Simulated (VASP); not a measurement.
# NbN (Fm-3m) in VASP: notebook, part 2 of 2

VASP 6.6.1. The steps go on from the part before.

### Step 3. Single point, PBE, collinear spin

Input file INCAR:

```
SYSTEM = NbN
PREC = Accurate
ENCUT = 600
EDIFF = 1E-6
ISMEAR = -1
SIGMA = 0.02
LREAL = .False.
LASPH = .True.
NELM = 200
ALGO = Normal
ISIF = 2
LWAVE = .False.
LCHARG = .False.
ISPIN = 2
MAGMOM = 0.52 0
LORBIT = 11
NUPDOWN = 0.52
LMAXMIX = 4
GGA = PE
NBANDS = 20
GGA_COMPAT = .False.
```

Input file KPOINTS:

```
Automatic mesh
0
Gamma
  7 7 7
  0 0 0
```

Input file POSCAR:

```
NbN
1.0
    0.0000000000      2.1910000000      2.1910000000
    2.1910000000      0.0000000000      2.1910000000
    2.1910000000      2.1910000000      0.0000000000
Nb N
1 1
Direct
    0.5000000000      0.5000000000      0.5000000000
    0.0000000000      0.0000000000      0.0000000000
```

Potentials or basis: VASP PAW PBE potentials, release 64 (Nb_sv, N).

The run is started by

```bash
> cat potpaw_PBE.64/Nb_sv/POTCAR potpaw_PBE.64/N/POTCAR > POTCAR
> mpirun -np 1 vasp_std > vasp.out
```

OUTCAR:

```text
SYSTEM = NbN
   PREC = Accurate
   ENCUT = 600
   EDIFF = 1E-6
   ISMEAR = -1
   LREAL = .False.
   LASPH = .True.
   NELM = 200
   ISIF = 2
   ISPIN = 2
   LORBIT = 11
   NUPDOWN = 0.52
   GGA = PE

 ion  position               nearest neighbor table
   1  0.500  0.500  0.500-   2 2.19   2 2.19   2 2.19   2 2.19   2 2.19   2 2.19
   2  0.000  0.000  0.000-   1 2.19   1 2.19   1 2.19   1 2.19   1 2.19   1 2.19

  LATTYP: Found a face centered cubic cell.
 ALAT       =     4.3820000000

  Lattice vectors:

 A1 = (   0.0000000000,   2.1910000000,   2.1910000000)
 A2 = (   2.1910000000,   0.0000000000,   2.1910000000)
 A3 = (   2.1910000000,   2.1910000000,   0.0000000000)

Analysis of symmetry for initial positions (statically):
=====================================================================
 Subroutine PRICEL returns:
 Original cell was already a primitive cell.

 Routine SETGRP: Setting up the symmetry group for a
 face centered cubic supercell.

 Subroutine GETGRP returns: Found 48 space group operations
 (whereof 48 operations were pure point group operations)
 out of a pool of 48 trial point group operations.

The static configuration has the point symmetry O_h .

Analysis of symmetry for dynamics (positions and initial velocities):
=====================================================================
 Subroutine PRICEL returns:
 Original cell was already a primitive cell.

 Routine SETGRP: Setting up the symmetry group for a
 face centered cubic supercell.

 Subroutine GETGRP returns: Found 48 space group operations
 (whereof 48 operations were pure point group operations)
 out of a pool of 48 trial point group operations.

The dynamic configuration has the point symmetry O_h .

Analysis of structural, dynamic, and magnetic symmetry:
=====================================================================
 Subroutine PRICEL returns:
 Original cell was already a primitive cell.

 Routine SETGRP: Setting up the symmetry group for a
 face centered cubic supercell.

[... 143 lines left out ...]
  free energy    TOTEN  =       -20.41328857 eV

  energy without entropy =      -20.41091178  energy(sigma->0) =      -20.41210018

 E-fermi :  13.6609     XC(G=0): -13.4164

 val. band max:       14.5133227420   @ k =   0.2857   0.1429   0.0000
 cond. band min:      13.6998924884   @ k =  -0.4286   0.2857   0.1429
 fundamental gap:     -0.8134302536
 Fermi energy:        14.5889289737

 spin component 1

 k-point     1 :       0.0000    0.0000    0.0000
  band No.  band energies     occupation
      1     -42.3640      1.00000
      2     -18.0284      1.00000
      3     -18.0284      1.00000
      4     -18.0284      1.00000
      5      -3.6111      1.00000
      6      10.7143      1.00000
[... 436 lines left out ...]
      6       7.0397      1.00000
[... 12 lines left out ...]
     19      33.7257      0.00000
     20      38.0965      0.00000
 Fermi energy:        13.6608901521

 spin component 2

 k-point     1 :       0.0000    0.0000    0.0000
  band No.  band energies     occupation
      1     -42.1071      1.00000
      2     -17.7387      1.00000
      3     -17.7387      1.00000
      4     -17.7387      1.00000
      5      -3.4960      1.00000
      6      10.8033      1.00000
[... 449 lines left out ...]
     19      33.9907      0.00000
     20      38.3112      0.00000

------------------------ aborting loop because EDIFF is reached ----------------------------------------

  FORCE on cell =-STRESS in cart. coord.  units (eV):
  Direction    XX          YY          ZZ          XY          YZ          ZX
  --------------------------------------------------------------------------------------
  -------------------------------------------------------------------------------------
  Total        1.2825471      1.2825471      1.2825471      0.0000000     -0.0000000      0.0000000
  in kB       97.6847528     97.6847528     97.6847528      0.0000000     -0.0000000      0.0000000
  external PRESSURE =      97.6847528 kB  Pullay stress =       0.0000000 kB

 VOLUME and BASIS-vectors are now :
 -----------------------------------------------------------------------------
  energy-cutoff  :      600.00
  volume of cell :       21.04
      direct lattice vectors                 reciprocal lattice vectors
     0.000000000  2.191000000  2.191000000    -0.228206298  0.228206298  0.228206298
     2.191000000  0.000000000  2.191000000     0.228206298 -0.228206298  0.228206298
     2.191000000  2.191000000  0.000000000     0.228206298  0.228206298 -0.228206298

 POSITION                                       TOTAL-FORCE (eV/Angst)
 -----------------------------------------------------------------------------------
      2.19100      2.19100      2.19100        -0.000000      0.000000      0.000000
      0.00000      0.00000      0.00000         0.000000     -0.000000     -0.000000
 -----------------------------------------------------------------------------------
    total drift:                                0.000000      0.000000      0.000000

  FREE ENERGIE OF THE ION-ELECTRON SYSTEM (eV)
  ---------------------------------------------------
  free  energy   TOTEN  =       -20.4132885737 eV

  energy  without entropy=      -20.4109117835  energy(sigma->0) =      -20.41210018

 total charge

# of ion       s       p       d       tot
------------------------------------------
    1        2.152   6.060   2.461  10.672
    2        1.238   2.513   0.000   3.751
--------------------------------------------------
tot          3.389   8.572   2.461  14.423

 magnetization (x)

# of ion       s       p       d       tot
------------------------------------------
    1        0.004   0.003   0.365   0.371
    2        0.001   0.034   0.000   0.035
--------------------------------------------------
tot          0.004   0.037   0.365   0.406
```

OSZICAR:

```text
N       E                     dE             d eps       ncg     rms          rms(c)
DAV:   1     0.176946064379E+03    0.17695E+03   -0.10159E+04  1608   0.104E+03
DAV:   2    -0.137015253043E+02   -0.19065E+03   -0.18081E+03  1628   0.367E+02
DAV:   3    -0.236581076374E+02   -0.99566E+01   -0.97431E+01  2936   0.760E+01
DAV:   4    -0.237841023923E+02   -0.12599E+00   -0.12570E+00  2056   0.716E+00
DAV:   5    -0.237869820836E+02   -0.28797E-02   -0.28794E-02  2208   0.105E+00    0.129E+01
DAV:   6    -0.205469940139E+02    0.32400E+01   -0.57121E+00  2476   0.255E+01    0.463E+00
DAV:   7    -0.204312277070E+02    0.11577E+00   -0.60328E-01  2008   0.704E+00    0.286E+00
DAV:   8    -0.204171180424E+02    0.14110E-01   -0.11931E-01  2516   0.330E+00    0.127E+00
DAV:   9    -0.204130298952E+02    0.40881E-02   -0.15754E-02  2236   0.133E+00    0.351E-01
DAV:  10    -0.204132207111E+02   -0.19082E-03   -0.10938E-03  2324   0.294E-01    0.222E-01
DAV:  11    -0.204132747484E+02   -0.54037E-04   -0.25913E-04  2160   0.161E-01    0.397E-02
DAV:  12    -0.204132901687E+02   -0.15420E-04   -0.38014E-05  2148   0.480E-02    0.297E-02
DAV:  13    -0.204132883419E+02    0.18269E-05   -0.29494E-06  1976   0.149E-02    0.542E-03
DAV:  14    -0.204132885737E+02   -0.23182E-06   -0.21487E-07  1120   0.517E-03
   1 F= -.20413289E+02 E0= -.20412100E+02  d E =-.237679E-02  mag=     0.5200
```

Run time: 18 s. Hardware: 1 thread of Intel Xeon Platinum 8488C (Sapphire Rapids), shared host; peak memory 0.18 GiB.

Results:

```
Free energy                                           : -20.4133 eV
Pressure                                              : 9.8 GPa
Net moment                                            : 0.52 μB per cell
Site moments                                          : Nb +0.37; N +0.04 μB
Valence electrons inside the program's atomic spheres : Nb 10.67; N 3.75
```

Caveat: the cell stands under pressure; the total moment is fixed, so each spin has its own Fermi level and the state may be an excited one.
